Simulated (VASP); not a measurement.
## MgO: single point with LDA

The system is MgO.

```xyz
4
Lattice="2.9231 0.0000 0.0000 -1.4615 2.5314 0.0000 0.0000 0.0000 5.0921" Properties=species:S:1:pos:R:3 pbc="T T T"
Mg    0.0000    0.0000    0.0000
Mg    0.0000    0.0000    2.5461
O     0.0000    1.6876    1.2730
O     1.4615    0.8438    3.8191
```

```
Program                : VASP 6.6.1
Task                   : single point
Functional             : LDA
Potentials or basis    : VASP PAW LDA potentials, release 64 (Mg, O)
Cutoff                 : 520 eV
k mesh                 : 6 × 6 × 4
Occupations            : gaussian, width 0.01 eV
Spin                   : no spin polarisation
Dipole correction      : no
Further INCAR settings : ALGO = Normal; EDIFF = 1e-06; NBANDS = 16
```

The pressure is -6.7 GPa and the band gap on the k mesh is 4.37 eV.

Stress tensor (GPa, compression positive):
```
-6.61  0.00  0.00
 0.00 -6.61  0.00
 0.00  0.00 -6.88
```

Levels at points of the mesh, in eV from the valence-band top:
| k point | band 4 | band 5 | band 6 | band 7 | band 8 | band 9 | band 10 | band 11 | band 12 | band 13 |
| --- | --- | --- | --- | --- | --- | --- | --- | --- | --- | --- |
| (0.00, 0.00, 0.00) | -0.53 | -0.53 | -0.51 | 0.00 | 0.00 | 4.37 | 7.96 | 11.54 | 12.71 | 16.72 |
| (0.50, 0.00, 0.00) | -3.60 | -2.71 | -1.62 | -1.26 | -0.74 | 8.29 | 9.33 | 10.07 | 11.52 | 12.01 |
| (0.00, 0.00, 0.50) | -3.14 | -0.27 | -0.27 | -0.27 | -0.27 | 6.79 | 6.79 | 11.70 | 11.70 | 16.32 |
| (0.50, 0.00, 0.50) | -4.47 | -1.57 | -1.57 | -1.01 | -1.01 | 8.48 | 8.48 | 10.67 | 10.67 | 12.71 |

Wall time 7.4 s on 1 thread of Intel(R) Xeon(R) 6975P-C (Granite Rapids), on a shared host, peak memory 0.13 GiB.

Caveat: the cell stands under tension.
